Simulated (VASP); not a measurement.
A run of VASP 6.6.1 is set up as follows.

Contents of INCAR:

```
SYSTEM = HgS
PREC     = Accurate       ! precision mode
ENCUT    = 500            ! plane-wave cutoff, eV
EDIFF    = 1E-8           ! SCF threshold, eV
ISMEAR   = -1             ! smearing method
SIGMA    = 0.08           ! smearing width, eV
LREAL    = .FALSE.        ! projectors in reciprocal space
LASPH    = .TRUE.         ! aspherical terms in the spheres
NELM     = 120            ! most SCF steps
ALGO     = Normal         ! electronic algorithm
ISIF     = 3              ! what is computed and relaxed
LWAVE    = .FALSE.        ! write WAVECAR
LCHARG   = .TRUE.         ! write CHGCAR
GGA      = PS             ! functional
IBRION   = 6              ! ionic algorithm
NFREE    = 2            
POTIM    = 0.015          ! step
NSW      = 1              ! ionic steps
GGA_COMPAT= .FALSE.
```

File KPOINTS:

```
Automatic mesh
0
G
  14 14 14
  0 0 0
```

File POSCAR:

```
HgS
1.0
    0.0000000000      2.9081727684      2.9081727684
    2.9081727684      0.0000000000      2.9081727684
    2.9081727684      2.9081727684      0.0000000000
Hg S
1 1
Direct
    0.0000000000      0.0000000000      0.0000000000
    0.7500000000      0.7500000000      0.7500000000
```

Potentials or basis: VASP PAW PBE potentials, release 64 (Hg, S).

Launch:

```console
$ cat potpaw_PBE.64/Hg/POTCAR potpaw_PBE.64/S/POTCAR > POTCAR
$ mpirun -np 1 vasp_std > vasp.out
```

(1) What does it give for the elastic constants C11, C12, C44?

(2) Estimate the Voigt bulk modulus.

(3) Estimate the highest phonon frequency at Γ, LO-TO splitting left out.

## Answers

(1) 81, 67, 21 GPa.

(2) 72 GPa.

(3) 187 cm⁻¹.

On the elastic constants: the cell is under a pressure of 2.4 GPa, the mean of the first three numbers on the first "in kB" line of OUTCAR. By convention, VASP's IBRION = 6 tables give the curvature of the energy in logarithmic strain, while the moduli and stability follow from the slopes of stress against strain. In a stressed cell the two differ by the pressure in the nine constants of the upper-left block (C11, C12, …, C33). So 2.4 GPa was added to those nine, and the others, such as C44, are unchanged. That makes C11 81 GPa in place of 78, and the Voigt bulk modulus 72 GPa in place of 69.

Caveat: the cell is under stress, which shifts elastic constants; the PAW data sets were made with another functional, which shifts forces and pressure a little.

Time and hardware: the PBEsol elastic-constant run behind this (2 atoms in its input) took 49 min of wall time on one MPI rank of Intel Xeon Platinum 8259CL (Skylake/Cascade Lake). The host was shared, so the time is rough.
